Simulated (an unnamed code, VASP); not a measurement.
## One calculation of Zr8Se15O, two programs

Contents of INCAR:

```
SYSTEM = Zr8Se15O
  PREC = Accurate
  ENCUT = 520
  EDIFF = 1E-8
  ISMEAR = -1
  SIGMA = 0.01
  LREAL = Auto
  LASPH = .TRUE.
  NELM = 80
  ALGO = Normal
  ISIF = 2
  LWAVE = .FALSE.
  LCHARG = .FALSE.
  GGA = PE
  LEFG = .TRUE.
  NBANDS = 114
```

KPOINTS

```
regular mesh
0
G
  3 3 2
  0 0 0
```

The input POSCAR:

```
Zr8Se15O
1.0
    7.6223050204      0.0000000000      0.0000000000
   -3.8111525102      6.6011097830      0.0000000000
    0.0000000000      0.0000000000     12.7998137800
Zr O Se
8 1 15
Direct
    0.0000000000      0.0000000000      0.0000000000
    0.0000000000      0.0000000000      0.5000000000
    0.0000000000      0.5000000000      0.0000000000
    0.0000000000      0.5000000000      0.5000000000
    0.5000000000      0.0000000000      0.0000000000
    0.5000000000      0.0000000000      0.5000000000
    0.5000000000      0.5000000000      0.0000000000
    0.5000000000      0.5000000000      0.5000000000
    0.3333333333      0.1666666667      0.3779412050
    0.3333333333      0.1666666667      0.8779412050
    0.3333333333      0.6666666667      0.3779412050
    0.3333333333      0.6666666667      0.8779412050
    0.8333333333      0.1666666667      0.3779412050
    0.8333333333      0.1666666667      0.8779412050
    0.8333333333      0.6666666667      0.3779412050
    0.8333333333      0.6666666667      0.8779412050
    0.1666666667      0.3333333333      0.1220587950
    0.1666666667      0.3333333333      0.6220587950
    0.1666666667      0.8333333333      0.1220587950
    0.1666666667      0.8333333333      0.6220587950
    0.6666666667      0.3333333333      0.1220587950
    0.6666666667      0.3333333333      0.6220587950
    0.6666666667      0.8333333333      0.1220587950
    0.6666666667      0.8333333333      0.6220587950
```

Input for the unnamed code:

```yaml
crystal:
  lattice:
    - [7.6223050204, 0.0, 0.0]
    - [-3.8111525102, 6.601109783, 0.0]
    - [0.0, 0.0, 12.79981378]
  atoms:
    - { symbol: Zr, position: [0.0, 0.0, 0.0] }
    - { symbol: Zr, position: [0.0, 0.0, 0.5] }
    - { symbol: Zr, position: [0.0, 0.5, 0.0] }
    - { symbol: Zr, position: [0.0, 0.5, 0.5] }
    - { symbol: Zr, position: [0.5, 0.0, 0.0] }
    - { symbol: Zr, position: [0.5, 0.0, 0.5] }
    - { symbol: Zr, position: [0.5, 0.5, 0.0] }
    - { symbol: Zr, position: [0.5, 0.5, 0.5] }
    - { symbol: O, position: [0.3333333333, 0.1666666667, 0.377941205] }
    - { symbol: Se, position: [0.3333333333, 0.1666666667, 0.877941205] }
    - { symbol: Se, position: [0.3333333333, 0.6666666667, 0.377941205] }
    - { symbol: Se, position: [0.3333333333, 0.6666666667, 0.877941205] }
    - { symbol: Se, position: [0.8333333333, 0.1666666667, 0.377941205] }
    - { symbol: Se, position: [0.8333333333, 0.1666666667, 0.877941205] }
    - { symbol: Se, position: [0.8333333333, 0.6666666667, 0.377941205] }
    - { symbol: Se, position: [0.8333333333, 0.6666666667, 0.877941205] }
    - { symbol: Se, position: [0.1666666667, 0.3333333333, 0.122058795] }
    - { symbol: Se, position: [0.1666666667, 0.3333333333, 0.622058795] }
    - { symbol: Se, position: [0.1666666667, 0.8333333333, 0.122058795] }
    - { symbol: Se, position: [0.1666666667, 0.8333333333, 0.622058795] }
    - { symbol: Se, position: [0.6666666667, 0.3333333333, 0.122058795] }
    - { symbol: Se, position: [0.6666666667, 0.3333333333, 0.622058795] }
    - { symbol: Se, position: [0.6666666667, 0.8333333333, 0.122058795] }
    - { symbol: Se, position: [0.6666666667, 0.8333333333, 0.622058795] }
kpoints:
  mp_grid: { grid: [3, 3, 2] }
scf:
  occupations: { method: fermi_dirac, width: 0.01 }
hamiltonian:
  xc: pbe
  pseudopotentials: { kind: paw }
output:
  forces: true
  stress: true
  populations: true
  efg:
    quadrupole_moments_barn: { Zr: -0.176, O: -0.02558 }
    contact_densities: true
  write_density: true
  write_potential: true
  elf: true
  volumetric_format: npy
```

Alike in both runs: task electric field gradients; functional PBE; k mesh 3 × 3 × 2; occupations fermi-dirac, width 0.01 eV; no spin polarisation.

|  | VASP | unnamed code |
| --- | --- | --- |
| version | VASP 6.6.1 | unnamed code |
| potentials or method | VASP PAW PBE potentials, release 64 (Zr_sv, O, Se) | plane-wave PAW, scalar-relativistic |
| plane-wave cutoff (eV) | 520 | 420 |
| valence electrons in the cell | 192 | 342 |

VASP gave:

```
gap on the k mesh at the Fermi level (eV)                     : 0.39
pressure (GPa)                                                : -1.1
traceless stress, the component that is largest in VASP (GPa) : 0.44
rms of the force components (eV/Å)                            : 0.630
size of Vzz on the site where it differs most (V/Å²)          : 22.8
```

**Question.** Which values does the unnamed code return?

**Answer.** gap on the k mesh at the Fermi level (eV): 0.39; pressure (GPa): -1.2; traceless stress, the component that is largest in VASP (GPa): 0.41; rms of the force components (eV/Å): 0.630; size of Vzz on the site where it differs most (V/Å²): 21.1.

Atom by atom the forces differ by 0.001 eV/Å (rms over components). The functional is the same, so the differences come from potentials, cutoffs and numerics. VASP's potentials hold 192 valence electrons a cell and the unnamed code's 342, so a difference there can come from the potentials and not from the codes.

Run times:

|  | unnamed code | VASP |
| --- | --- | --- |
| wall time | 156 s | not given |
| run on | 1 thread | 1 core |
| processor | Arm Neoverse V1 | virtual AMD Turin |
| launch command | `dft run input.yaml --threads 1 --pin off --max-ram 3072MiB --backend cpu --events-out ev --progress --plain --runs-dir out` | `mpirun -np 1 vasp_std > vasp.out` |

Each time is that of a single run on a host shared with other jobs, which can slow it. A run may also have computed things that aren't shown. The unnamed code was a development build. These times show the scale of the cost.
